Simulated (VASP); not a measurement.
Tl2Sb2Pt, 5 atoms in the cell. The structure is orthorhombic, space group Immm (No. 71). Conventional cell: a = 4.163 Å, b = 6.560 Å, c = 9.932 Å, α = 90.00°, β = 90.00°, γ = 90.00°. Tl (site symmetry mm2) has 6 Sb at 3.27 to 3.40 Å and 4 Pt at 3.52 to 3.91 Å and 7 Tl at 3.95 to 4.26 Å within 4.3 Å. Within 3.5 Å of Sb (site symmetry m2m) lie 2 Pt at 2.65 Å and 2 Sb at 3.27 to 3.29 Å and 6 Tl at 3.27 to 3.40 Å. Within 3.6 Å of Pt (site symmetry mmm) lie 4 Sb at 2.65 Å and 4 Tl at 3.52 Å. 

* Program: VASP 6.6.1
* Task: single point
* Functional: PBEsol
* Potentials or basis: VASP PAW PBE potentials, release 64 (Tl_d, Sb, Pt)
* Cutoff: 500 eV
* k mesh: 6 × 6 × 6
* Occupations: fermi-dirac, width 0.03 eV
* Spin: no spin polarisation
* Dipole correction: no
* Further INCAR settings: ALGO = Normal; EDIFF = 1e-06; NBANDS = 31

Potentials or basis: VASP PAW PBE potentials, release 64 (Tl_d, Sb, Pt).

Run with:

```console
$ cat potpaw_PBE.64/Tl_d/POTCAR potpaw_PBE.64/Sb/POTCAR potpaw_PBE.64/Pt/POTCAR > POTCAR
$ mpirun -np 1 vasp_std > vasp.out
```

Hardware: 1 thread of Intel(R) Xeon(R) Processor (Emerald Rapids) (shared host).

**Question.** Estimate the wall time of this run.

**Answer.** Run time: 3.3 min on 1 thread of Intel(R) Xeon(R) Processor (Emerald Rapids) (shared host), peak memory 0.43 GiB. Counts: scf iterations 13, k points 46.
